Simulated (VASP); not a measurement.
Wanted: the native input for a VASP 6.6.1 run.

- Task: single point
- Functional: PBE
- Potentials or basis: VASP PAW PBE potentials, release 64 (Si, O)
- Cutoff: 520 eV
- k mesh: 6 × 6 × 5
- Occupations: fermi-dirac, width 0.05 eV
- Spin: no spin polarisation
- Dipole correction: no
- Further INCAR settings: ALGO = Normal; EDIFF = 1e-06; NBANDS = 34

The structure of SiO2 lies in POSCAR:

```
SiO2
1.0
    5.0610887587      0.0000000000      0.0000000000
   -2.5305443793      4.3830314358      0.0000000000
    0.0000000000      0.0000000000      5.5405014100
Si O
3 6
Direct
    0.5018820000     -0.0041560000     -0.0036060000
    0.5107040000      0.5009340000      0.3218930000
   -0.0021160000      0.5012130000      0.6722400000
    0.4197190000      0.2106470000      0.1552830000
    0.7907850000      0.2242500000      0.8272890000
    0.2055660000      0.4172530000      0.5018800000
    0.5770460000      0.7926890000      0.1677190000
    0.2083720000      0.7792070000      0.8313870000
    0.7984900000      0.5736670000      0.4947860000
```

This cell differs from its parent crystal: atoms moved at random.

The input as run:

INCAR

```
SYSTEM = SiO2
  ALGO = Normal
  EDIFF = 1E-6
  ENCUT = 520
  GGA = PE
  ISIF = 2
  ISMEAR = -1
  LASPH = .True.
  LCHARG = .False.
  LREAL = .False.
  LWAVE = .False.
  NBANDS = 34
  NELM = 60
  PREC = Accurate
  SIGMA = 0.05
```

KPOINTS

```
k-points
0
Gamma
  6 6 5
  0 0 0
```

Potentials or basis: VASP PAW PBE potentials, release 64 (Si, O).

Run with:

```bash
$ cat potpaw_PBE.64/Si/POTCAR potpaw_PBE.64/O/POTCAR > POTCAR
$ mpirun -np 1 vasp_std > vasp.out
```

It gave:

```yaml
Pressure: 8.1 GPa
Largest_force: 4.640 eV/Å
Band_gap_on_the_k_mesh: 5.40 eV (least direct gap 5.59 eV)
```

Caveat: the cell differs from its parent crystal (atoms moved at random); the stress differs along the axes, from 3 to 13 GPa; forces of over 1 eV/Å act on the atoms, so gaps and moduli don't describe the material at rest.

It took 6.6 min on 1 thread of Intel(R) Xeon(R) Platinum 8375C CPU @ 2.90GHz (Ice Lake) (shared host), peak memory 0.42 GiB.
